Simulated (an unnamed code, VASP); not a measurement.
One calculation of SiNi, two programs

```
CELL_PARAMETERS angstrom
5.09704 0.00000 0.00000
0.00000 3.34410 0.00000
0.00000 0.00000 5.53892
ATOMIC_POSITIONS crystal
Ni 0.00959 0.25000 0.18706
Ni 0.49041 0.75000 0.68706
Ni 0.99041 0.75000 0.81294
Ni 0.50959 0.25000 0.31294
Si 0.17727 0.25000 0.58521
Si 0.32273 0.75000 0.08521
Si 0.82273 0.75000 0.41479
Si 0.67727 0.25000 0.91479
```

Alike in both runs: functional PBE; dispersion D3(BJ); k mesh 8 × 10 × 6; occupations gaussian, width 0.1 eV; no spin polarisation.

The unnamed code relaxed the structure, and its values are those at the end. VASP's run is a single point on that final structure, the one shown.

|  | VASP | unnamed code |
| --- | --- | --- |
| version | VASP 6.6.1 | unnamed code |
| potentials or method | VASP PAW PBE potentials, release 64 (Ni, Si) | scalar-relativistic, plane waves, PAW |
| plane-wave cutoff (eV) | 600 | 420 |
| valence electrons in the cell | 56 | 88 |

```tsv
	VASP	unnamed code	unnamed code less VASP
gap on the k mesh at the Fermi level (eV)	none	none	-
pressure (GPa)	0.0	0.0	+0.03
rms of the force components (eV/Å)	0.005	0.000	-0.0052
```

A gap of «none» marks a metal or a gap that the smearing closes. VASP's potentials hold 56 valence electrons a cell and the unnamed code's 88, so a difference there can come from the potentials and not from the codes.

Run times:

|  | unnamed code | VASP |
| --- | --- | --- |
| wall time | 31 s | not given |
| run on | 4 threads | 1 core |
| processor | Intel Xeon 6975P-C (Granite Rapids) | virtual AMD Turin |
| launch command | `dft run input.yaml --threads 4 --pin off --max-ram 12288MiB --backend cpu --events-out ev --progress --plain --runs-dir out` | `mpirun -np 1 vasp_std > vasp.out` |

Each time is that of a single run on a host shared with other jobs, which can slow it. The unnamed code's time covers its whole relaxation, of 7 steps. The unnamed code was a development build.
